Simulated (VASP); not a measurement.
Set up this calculation in VASP 6.6.1, as the native input.

- Task: single point
- Functional: PBE
- Potentials or basis: VASP PAW PBE potentials, release 64 (Nd_3, Si, I), 4f in core
- Cutoff: 500 eV
- k mesh: 3 × 3 × 2
- Occupations: gaussian, width 0.15 eV
- Spin: no spin polarisation
- Dipole correction: no
- Mended: yes
- Further INCAR settings: ALGO = Normal; EDIFF = 1e-06; NBANDS = 33

The structure of Nd3Si2I lies in POSCAR:

```
Nd3Si2I
1.0
    4.2330343659      0.0000000000      0.0000000000
    0.0000000000      4.2330343659      0.0000000000
    0.0000000000      0.0000000000     11.9759225009
Nd Si I
3 2 1
Direct
    0.5000000000      0.0000000000      0.4832007971
    0.0000000000      0.5000000000      0.4832007971
    0.0000000000      0.0000000000      0.7391139966
    0.5000000000      0.0000000000      0.2431862614
    0.0000000000      0.5000000000      0.2431862614
    0.0000000000      0.0000000000     -0.0172769036
```

The cell was built from a structure type or drawn by symmetry, and may not be a known phase.

These files were run (other wordings do the same):

INCAR

```
SYSTEM = Nd3Si2I
PREC     = Accurate       ! precision mode
ENCUT    = 500            ! plane-wave cutoff, eV
EDIFF    = 1E-6           ! SCF threshold, eV
ISMEAR   = 0              ! smearing method
SIGMA    = 0.15           ! smearing width, eV
LREAL    = .False.        ! projectors in reciprocal space
LASPH    = .True.         ! aspherical terms in the spheres
NELM     = 200            ! most SCF steps
ALGO     = Normal         ! electronic algorithm
ISIF     = 2              ! what is computed and relaxed
LWAVE    = .False.        ! write WAVECAR
LCHARG   = .False.        ! write CHGCAR
GGA      = PE             ! functional
NBANDS   = 33             ! bands
GGA_COMPAT= .False.      
LMAXMIX  = 6              ! l up to which the mixer works
```

KPOINTS

```
regular mesh
0
Gamma
  3 3 2
  0 0 0
```

Potentials or basis: VASP PAW PBE potentials, release 64 (Nd_3, Si, I), 4f in core.

Launch:

```console
$ cat potpaw_PBE.64/Nd_3/POTCAR potpaw_PBE.64/Si/POTCAR potpaw_PBE.64/I/POTCAR > POTCAR
$ mpirun -np 1 vasp_std > vasp.out
```

It gave:

* Pressure: 0.1 GPa
* Largest force: 0.017 eV/Å
* Band gap on the k mesh: zero (bands 24 and 25 overlap by 1.06 eV)

Caveat: the k points lie up to 0.49 Å⁻¹ apart, too coarse for converged energies and pressures of a metal; spin-orbit coupling is left out, which moves the levels of the heavy elements; the 4f electrons are frozen in the core, so they carry no moment and show no levels; the run has no spin polarisation.

Run time: 43 s on 1 thread of AMD EPYC 7R13 Processor (Zen 3), with other jobs on the host, peak memory 0.27 GiB.
